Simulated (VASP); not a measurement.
# CoSn (P6/mmm) in VASP: notebook

The runs below take CoSn through single point, with PBEsol.

Program: VASP 6.6.1. These are calculated values, not measurements. Logs are shortened: lines on timing, memory, paths and dates and some standing lists are left out, and cuts for length are marked.

## (1) The cell of the first run

Symmetry: P6/mmm, No. 191, hexagonal system. Conventional cell: a = 5.220 Å, b = 5.220 Å, c = 4.168 Å, α = 90.00°, β = 90.00°, γ = 120.00°. Within 3.4 Å of Co (site symmetry mmm) lie 6 Sn at 2.57 to 2.61 Å and 4 Co at 2.61 Å. Sn (site symmetry -6m2) has 6 Co at 2.57 Å and 3 Sn at 3.01 Å within 3.4 Å. Within 3.4 Å of Sn (site symmetry 6/mmm) lie 6 Co at 2.61 Å.

## (2) Single point, PBEsol

Contents of INCAR:

```
SYSTEM = CoSn
  PREC = Accurate
  ENCUT = 520
  EDIFF = 1E-7
  ISMEAR = 0
  SIGMA = 0.15
  LREAL = .False.
  LASPH = .True.
  NELM = 60
  ALGO = Fast
  ISIF = 2
  LWAVE = .False.
  LCHARG = .True.
  GGA = PS
  LELF = .True.
  LVHAR = .True.
  NBANDS = 44
```

Contents of KPOINTS:

```
Automatic mesh
0
Gamma
  6 6 8
  0 0 0
```

Contents of POSCAR:

```
CoSn
1.0
    5.2197158197      0.0000000000      0.0000000000
   -2.6098579099      4.5204065004      0.0000000000
    0.0000000000      0.0000000000      4.1684718869
Co Sn
3 3
Direct
    0.0000000000      0.5000000000      0.0000000000
    0.5000000000      0.5000000000      0.0000000000
    0.5000000000      0.0000000000      0.0000000000
    0.6666666667      0.3333333333      0.5000000000
    0.3333333333      0.6666666667      0.5000000000
    0.0000000000      0.0000000000      0.0000000000
```

Potentials or basis: VASP PAW PBE potentials, release 64 (Co, Sn_d).

On the command line:

```sh
$ cat potpaw_PBE.64/Co/POTCAR potpaw_PBE.64/Sn_d/POTCAR > POTCAR
$ mpirun -np 1 vasp_std > vasp.out
```

OUTCAR:

```text
SYSTEM = CoSn
   PREC = Accurate
   ENCUT = 520
   EDIFF = 1E-7
   ISMEAR = 0
   LREAL = .False.
   LASPH = .True.
   NELM = 60
   ISIF = 2
   GGA = PS

 ion  position               nearest neighbor table
   1  0.000  0.500  0.000-   4 2.57   5 2.57   4 2.57   5 2.57   3 2.61   3 2.61   2 2.61   2 2.61
                             6 2.61   6 2.61
   2  0.500  0.500  0.000-   4 2.57   5 2.57   4 2.57   5 2.57   6 2.61   6 2.61   1 2.61   1 2.61
                             3 2.61   3 2.61
   3  0.500  0.000  0.000-   4 2.57   5 2.57   4 2.57   5 2.57   1 2.61   1 2.61   6 2.61   6 2.61
                             2 2.61   2 2.61
   4  0.667  0.333  0.500-   1 2.57   1 2.57   3 2.57   3 2.57   2 2.57   2 2.57   5 3.01   5 3.01
                             5 3.01   6 3.66   6 3.66   6 3.66   6 3.66   6 3.66   6 3.66
   5  0.333  0.667  0.500-   1 2.57   1 2.57   3 2.57   3 2.57   2 2.57   2 2.57   4 3.01   4 3.01
                             4 3.01   6 3.66   6 3.66   6 3.66   6 3.66   6 3.66   6 3.66
   6  0.000  0.000  0.000-   2 2.61   2 2.61   3 2.61   3 2.61   1 2.61   1 2.61   5 3.66   4 3.66
                             5 3.66   4 3.66   4 3.66   5 3.66   5 3.66   4 3.66   5 3.66   5 3.66

  LATTYP: Found a hexagonal cell.
 ALAT       =     5.2197158197
 C/A-ratio  =     0.7986013091

  Lattice vectors:

 A1 = (   5.2197158197,   0.0000000000,   0.0000000000)
 A2 = (  -2.6098579099,   4.5204065004,   0.0000000000)
 A3 = (   0.0000000000,   0.0000000000,   4.1684718869)

Analysis of symmetry for initial positions (statically):
=====================================================================
 Subroutine PRICEL returns:
 Original cell was already a primitive cell.

 Routine SETGRP: Setting up the symmetry group for a
 hexagonal supercell.

 Subroutine GETGRP returns: Found 24 space group operations
 (whereof 24 operations were pure point group operations)
 out of a pool of 24 trial point group operations.

The static configuration has the point symmetry D_6h.

Analysis of symmetry for dynamics (positions and initial velocities):
=====================================================================
 Subroutine PRICEL returns:
 Original cell was already a primitive cell.

 Routine SETGRP: Setting up the symmetry group for a
 hexagonal supercell.

 Subroutine GETGRP returns: Found 24 space group operations
 (whereof 24 operations were pure point group operations)
 out of a pool of 24 trial point group operations.

The dynamic configuration has the point symmetry D_6h.

 Subroutine INISYM returns: Found 24 space group operations
 (whereof 24 operations are pure point group operations),
 and found     1 'primitive' translations

----------------------------------------------------------------------------------------

                                     Primitive cell

  volume of cell :      98.3561

  direct lattice vectors                    reciprocal lattice vectors
     5.219715820  0.000000000  0.000000000     0.191581311  0.110609522  0.000000000
    -2.609857910  4.520406500  0.000000000     0.000000000  0.221219043  0.000000000
     0.000000000  0.000000000  4.168471887     0.000000000  0.000000000  0.239896064

  length of vectors
     5.219715820  5.219715820  4.168471887     0.221219043  0.221219043  0.239896064

  position of ions in fractional coordinates (direct lattice)
     0.000000000  0.500000000  0.000000000
     0.500000000  0.500000000  0.000000000
     0.500000000  0.000000000  0.000000000
     0.666666667  0.333333333  0.500000000
     0.333333333  0.666666667  0.500000000
     0.000000000  0.000000000  0.000000000

  ion indices of the primitive-cell ions
   primitive index   ion index
                 1           1
                 2           2
                 3           3
                 4           4
                 5           5
                 6           6

----------------------------------------------------------------------------------------

 KPOINTS: Automatic mesh

Automatic generation of k-mesh.
 Grid dimensions read from file:
 generate k-points for:    6    6    8

 Generating k-lattice:

  Cartesian coordinates                     Fractional coordinates (reciprocal lattice)
     0.031930219  0.018434920  0.000000000     0.166666667  0.000000000  0.000000000
     0.000000000  0.036869841  0.000000000     0.000000000  0.166666667  0.000000000
     0.000000000  0.000000000  0.029987008     0.000000000  0.000000000  0.125000000

  Length of vectors
     0.036869841  0.036869841  0.029987008

  Shift w.r.t. Gamma in fractional coordinates (k-lattice)
     0.000000000  0.000000000  0.000000000

 Subroutine IBZKPT returns following result:
 ===========================================

 Found     35 irreducible k-points:

 Following reciprocal coordinates:
            Coordinates               Weight
  0.000000  0.000000  0.000000      1.000000
  0.166667 -0.000000  0.000000      6.000000
  0.333333  0.000000  0.000000      6.000000
  0.500000 -0.000000  0.000000      3.000000
  0.166667  0.166667  0.000000      6.000000
  0.333333  0.166667  0.000000     12.000000
[... 16 lines left out ...]
  0.166667 -0.000000  0.375000     12.000000
  0.333333  0.000000  0.375000     12.000000
 [... further k-points ...]
   k-points           NKPTS =     35   k-points in BZ     NKDIM =     35   number of bands    NBANDS=     44
   number of dos      NEDOS =    301   number of ions     NIONS =      6
   total plane-waves  NPLWV =  51200
   dimension x,y,z NGX =    40 NGY =   40 NGZ =   32
   dimension x,y,z NGXF=    80 NGYF=   80 NGZF=   64
   ions per type =               3   3
   NGX,Y,Z   is equivalent  to a cutoff of  12.74, 12.74, 12.76 a.u.
   NGXF,Y,Z  is equivalent  to a cutoff of  25.48, 25.48, 25.52 a.u.
 SYSTEM =  CoSn
   PREC   = accura    normal or accurate (medium, high low for compatibility)
   ISTART =      0    job   : 0-new  1-cont  2-samecut
   ICHARG =      2    charge: 1-file 2-atom 10-const
   ISPIN  =      1    spin polarized calculation?
   LNONCOLLINEAR =      F non collinear calculations
   LSORBIT =      F    spin-orbit coupling
   LASPH  =      T    aspherical Exc in radial PAW
   ENCUT  =  520.0 eV  38.22 Ry    6.18 a.u.   9.71  9.71  7.75*2*pi/ulx,y,z
   NELM   =     60;   NELMIN=  2; NELMDL= -5     # of ELM steps
   EDIFF  = 0.1E-06   stopping-criterion for ELM
   LREAL  =      F    real-space projection
   EDIFFG = 0.1E-05   stopping-criterion for IOM
   NSW    =      0    number of steps for IOM
   IBRION =     -1    ionic relax: 0-MD 1-quasi-New 2-CG
   NFREE  =      0    steps in history (QN), initial steepest desc. (CG)
   ISIF   =      2    stress and relaxation
   ISYM   =      2    0-nonsym 1-usesym 2-fastsym
   POTIM  = 0.5000    time-step for ionic-motion
   TEBEG  =    0.0;   TEEND  =   0.0 temperature during run
   PSTRESS=    0.0 pullay stress
   NELECT =      69.0000    total number of electrons
   NUPDOWN=      -1.0000    fix difference up-down
   EMIN   =  10.00;   EMAX   =-10.00  energy-range for DOS
   EFERMI =   0.00;   METHOD = LEGACY
   ISMEAR =     0;   SIGMA  =   0.15  broadening in eV -4-tet -1-fermi 0-gaus
   EFERMI_NEDOS =   21; number of points for ismear=-14 and -15
   IALGO  =     68    algorithm
   IMIX   =      4    mixing-type and parameters
     AMIX     =   0.40;   BMIX     =  1.00
     AMIX_MAG =   1.60;   BMIX_MAG =  1.00
  volume/ion in A,a.u.               =      16.39       110.62
  Fermi-wavevector in a.u.,A,eV,Ry     =   1.454646  2.748883 28.789878  2.115996
  Thomas-Fermi vector in A             =   2.571773
   LORBIT       =      0    0 simple, 1 ext, 2 COOP (PROOUT), +10 PAW based schemes
   GGA     = PS    functional components
   LHFCALC =     F    Hartree Fock is set to
   AEXX    =    0.0000 exact exchange contribution
   IVDW    =     0    specifies the selected vdW correction
   LEPSILON=     F    determine dielectric tensor
   LRPA    =     F    only Hartree local field effects (RPA)
 non-spin polarized calculation
 RMM-DIIS sequential band-by-band and
 Gauss-broadening in eV      SIGMA  =   0.15
  energy-cutoff  :      520.00
  volume of cell :       98.36
 maximum number of plane-waves:      2674
 NGX is ok and might be reduce to    40
   NGX = 19   NGY = 19   NGZ = 15

 number of electron      68.9999995 magnetization

 Free energy of the ion-electron system (eV)
  ---------------------------------------------------
  ext. energy  EPLUGINS =         0.00000000
  ---------------------------------------------------
  free energy    TOTEN  =       -36.99014861 eV

  energy without entropy =      -36.95642241  energy(sigma->0) =      -36.97328551

 E-fermi :  10.1953     XC(G=0): -12.0956

 val. band max:       10.1669020164   @ k =   0.3333   0.0000   0.1250
 cond. band min:      10.2303376904   @ k =   0.5000  -0.0000   0.2500
 fundamental gap:      0.0634356740
 Fermi energy:        10.1953157139

 k-point     1 :       0.0000    0.0000    0.0000
  band No.  band energies     occupation
      1     -11.2000      2.00000
      2     -11.0853      2.00000
      3     -11.0853      2.00000
      4     -11.0851      2.00000
      5     -11.0851      2.00000
      6     -10.9979      2.00000
[... 36 lines left out ...]
     43      16.3342      0.00000
     44      16.9074      0.00000

 k-point     2 :       0.1667   -0.0000    0.0000
  band No.  band energies     occupation
      1     -11.1972      2.00000
      2     -11.1078      2.00000
      3     -11.0998      2.00000
      4     -11.0893      2.00000
      5     -11.0858      2.00000
      6     -11.0121      2.00000
[... 36 lines left out ...]
     43      15.3983      0.00000
     44      15.9948      0.00000

 k-point     3 :       0.3333    0.0000    0.0000
  band No.  band energies     occupation
      1     -11.1923      2.00000
      2     -11.1406      2.00000
      3     -11.1276      2.00000
      4     -11.0965      2.00000
      5     -11.0816      2.00000
      6     -11.0170      2.00000
[... 36 lines left out ...]
     43      15.0485      0.00000
     44      15.6955      0.00000

 k-point     4 :       0.5000   -0.0000    0.0000
  band No.  band energies     occupation
      1     -11.1904      2.00000
      2     -11.1538      2.00000
      3     -11.1398      2.00000
      4     -11.0998      2.00000
      5     -11.0765      2.00000
      6     -11.0165      2.00000
[... 882 lines left out ...]
     43      14.6698      0.00000
     44      14.6698      0.00000

 k-point    23 :       0.1667   -0.0000    0.3750
  band No.  band energies     occupation
      1     -11.1801      2.00000
      2     -11.1213      2.00000
      3     -11.1179      2.00000
      4     -11.0739      2.00000
      5     -11.0702      2.00000
      6     -11.0239      2.00000
[... 36 lines left out ...]
     43      15.1092      0.00000
     44      15.7868      0.00000

 k-point    24 :       0.3333    0.0000    0.3750
  band No.  band energies     occupation
      1     -11.1770      2.00000
      2     -11.1507      2.00000
      3     -11.1340      2.00000
      4     -11.0738      2.00000
      5     -11.0722      2.00000
      6     -11.0123      2.00000
[... 36 lines left out ...]
     43      16.3516      0.00000
     44      17.7128      0.00000

 [... further k-points ...]
[... 5 lines left out ...]
  --------------------------------------------------------------------------------------
  -------------------------------------------------------------------------------------
  Total       -0.0583966     -0.0583966      0.0143742      0.0000000      0.0000000      0.0000000
  in kB       -0.9512556     -0.9512556      0.2341497      0.0000000      0.0000000      0.0000000
  external PRESSURE =      -0.5561205 kB  Pullay stress =       0.0000000 kB

 VOLUME and BASIS-vectors are now :
 -----------------------------------------------------------------------------
  energy-cutoff  :      520.00
  volume of cell :       98.36
      direct lattice vectors                 reciprocal lattice vectors
     5.219715820  0.000000000  0.000000000     0.191581311  0.110609522  0.000000000
    -2.609857910  4.520406500  0.000000000     0.000000000  0.221219043  0.000000000
     0.000000000  0.000000000  4.168471887     0.000000000  0.000000000  0.239896064

 POSITION                                       TOTAL-FORCE (eV/Angst)
 -----------------------------------------------------------------------------------
     -1.30493      2.26020      0.00000         0.000000      0.000000      0.000000
      1.30493      2.26020      0.00000         0.000000      0.000000      0.000000
      2.60986      0.00000      0.00000         0.000000      0.000000      0.000000
      2.60986      1.50680      2.08424        -0.000000      0.000000     -0.000000
     -0.00000      3.01360      2.08424         0.000000      0.000000      0.000000
      0.00000      0.00000      0.00000         0.000000      0.000000      0.000000
 -----------------------------------------------------------------------------------
    total drift:                               -0.000000      0.000000     -0.000000

  FREE ENERGIE OF THE ION-ELECTRON SYSTEM (eV)
  ---------------------------------------------------
  free  energy   TOTEN  =       -36.9901486112 eV

  energy  without entropy=      -36.9564224135  energy(sigma->0) =      -36.97328551
```

It took 3.5 min on 1 thread of Intel Xeon Platinum 8488C (Sapphire Rapids), shared host; peak memory 0.29 GiB.

What came out:

| Item | Value |
| --- | --- |
| Free energy | -36.9901 eV |
| Pressure | -0.1 GPa |
| Band gap on the k mesh | zero (an odd number of electrons rules out a gap without spin polarisation) |

Stress tensor (GPa, compression positive):
```
-0.10  0.00  0.00
 0.00 -0.10  0.00
 0.00  0.00  0.02
```

Caveat: the PAW data sets were made with another functional, which shifts forces and pressure a little; spin-orbit coupling is left out, which moves the levels of the heavy elements; the run has no spin polarisation.

## (3) Single point, PBEsol

Contents of INCAR:

```
SYSTEM = CoSn
ALGO = Fast
EDIFF = 1E-7
ENCUT = 520
GGA = PS
ISIF = 2
ISMEAR = 0
LASPH = .True.
LCHARG = .True.
LELF = .True.
LREAL = .False.
LVHAR = .True.
LWAVE = .False.
NBANDS = 44
NELM = 80
PREC = Accurate
SIGMA = 0.1
```

Contents of KPOINTS:

```
k-points
0
Gamma
  12 12 8
  0 0 0
```

Edit POSCAR of step 2 so:

```diff
@@ -2,5 +2,5 @@
 1.0
-    5.2197158197      0.0000000000      0.0000000000
-   -2.6098579099      4.5204065004      0.0000000000
-    0.0000000000      0.0000000000      4.1684718869
+    5.2197158205      0.0000000000      0.0000000000
+   -2.6098579102      4.5204065011      0.0000000000
+    0.0000000000      0.0000000000      4.1684718863
 Co Sn
```

Potentials or basis: VASP PAW PBE potentials, release 64 (Co, Sn_d).

On the command line:

```sh
$ cat potpaw_PBE.64/Co/POTCAR potpaw_PBE.64/Sn_d/POTCAR > POTCAR
$ mpirun -np 1 vasp_std > vasp.out
```

Wall time 8 min (1 thread of Intel Xeon Platinum 8375C at 2.90GHz (Ice Lake), shared host); peak memory 0.45 GiB.

Results (log left out):

```
Free energy            : -36.9811 eV
Pressure               : -0.1 GPa
Band gap on the k mesh : zero (an odd number of electrons rules out a gap without spin polarisation)
```

Stress tensor (GPa, compression positive):
```
-0.05  0.00  0.00
 0.00 -0.05  0.00
 0.00  0.00 -0.15
```

Levels at points of the mesh, in eV from the Fermi level:
| k point | band 32 | band 33 | band 34 | band 35 | band 36 | band 37 |
| --- | --- | --- | --- | --- | --- | --- |
| (0.00, 0.00, 0.00) | -0.43 | -0.40 | -0.40 | 0.54 | 0.69 | 1.44 |
| (0.50, 0.00, 0.00) | -0.42 | -0.41 | 0.76 | 1.06 | 1.78 | 1.87 |
| (0.00, 0.00, 0.50) | -0.50 | -0.49 | -0.49 | -0.39 | -0.39 | -0.18 |
| (0.50, 0.00, 0.50) | -0.70 | -0.50 | -0.43 | -0.40 | -0.11 | 0.45 |

Caveat: the PAW data sets were made with another functional, which shifts forces and pressure a little; spin-orbit coupling is left out, which moves the levels of the heavy elements; the run has no spin polarisation.

## (4) Single point, PBEsol

Contents of INCAR:

```
SYSTEM = CoSn
ALGO = Fast
EDIFF = 1E-7
ENCUT = 520
GGA = PS
ISIF = 2
ISMEAR = 0
LASPH = .TRUE.
LCHARG = .FALSE.
LREAL = .FALSE.
LWAVE = .FALSE.
NBANDS = 44
NELM = 80
PREC = Accurate
SIGMA = 0.15
```

Contents of KPOINTS:

```
k-points
0
G
  12 12 12
  0 0 0
```

Edit POSCAR of step 3 so:

```diff
@@ -2,5 +2,5 @@
 1.0
-    5.2197158205      0.0000000000      0.0000000000
-   -2.6098579102      4.5204065011      0.0000000000
-    0.0000000000      0.0000000000      4.1684718863
+    5.2197158240      0.0000000000      0.0000000000
+   -2.6098579120      4.5204065041      0.0000000000
+    0.0000000000      0.0000000000      4.1684718855
 Co Sn
```

On the command line:

```sh
$ cat potpaw_PBE.64/Co/POTCAR potpaw_PBE.64/Sn_d/POTCAR > POTCAR
$ mpirun -np 1 vasp_std > vasp.out
```

Wall time 11 min (1 thread of Intel Xeon Platinum 8259CL at 2.50GHz (Skylake/Cascade Lake), shared host); peak memory 0.55 GiB.

Results (log left out):

| Quantity | Value |
| --- | --- |
| Free energy | -36.9808 eV |
| Pressure | 0.0 GPa |
| Band gap on the k mesh | zero (an odd number of electrons rules out a gap without spin polarisation) |

Stress tensor (GPa, compression positive):
```
-0.08  0.00  0.00
 0.00 -0.08  0.00
 0.00  0.00  0.11
```

Levels at points of the mesh, in eV from the Fermi level:
```
           k point  band 31  band 32  band 33  band 34  band 35  band 36  band 37  band 38
(0.00, 0.00, 0.00)    -0.47    -0.47    -0.43    -0.43     0.50     0.66     1.41     1.41
(0.50, 0.00, 0.00)    -0.68    -0.46    -0.44     0.72     1.03     1.75     1.84     2.65
(0.00, 0.00, 0.50)    -0.99    -0.54    -0.52    -0.52    -0.42    -0.42    -0.20     0.50
(0.50, 0.00, 0.50)    -1.01    -0.73    -0.53    -0.46    -0.44    -0.14     0.42     1.29
```

Caveat: the PAW data sets were made with another functional, which shifts forces and pressure a little; spin-orbit coupling is left out, which moves the levels of the heavy elements; the run has no spin polarisation. Spin polarisation is off, so any magnetic state and its effect on volume and gap are missing.

## (5) Overview

```csv
k mesh,smearing,gap on the mesh (eV),pressure (GPa)
6 × 6 × 8,gaussian 0.15 eV,none,-0.1
12 × 12 × 8,gaussian 0.1 eV,none,-0.1
12 × 12 × 12,gaussian 0.15 eV,none,0.0
```

Alike in all rows: task single point; level PBEsol; potentials or basis VASP PAW PBE potentials, release 64 (Co, Sn_d); no spin polarisation; cell a = 5.220, b = 5.220, c = 4.168 Å, angles 90.0, 90.0, 120.0°, 6 atoms; cutoff (eV) 520.

Caveats: the PAW data sets were made with another functional, which shifts forces and pressure a little; spin-orbit coupling is left out, which moves the levels of the heavy elements; the run has no spin polarisation.

Total energies depend on the potentials used, so only differences within one code and one set of settings carry meaning.
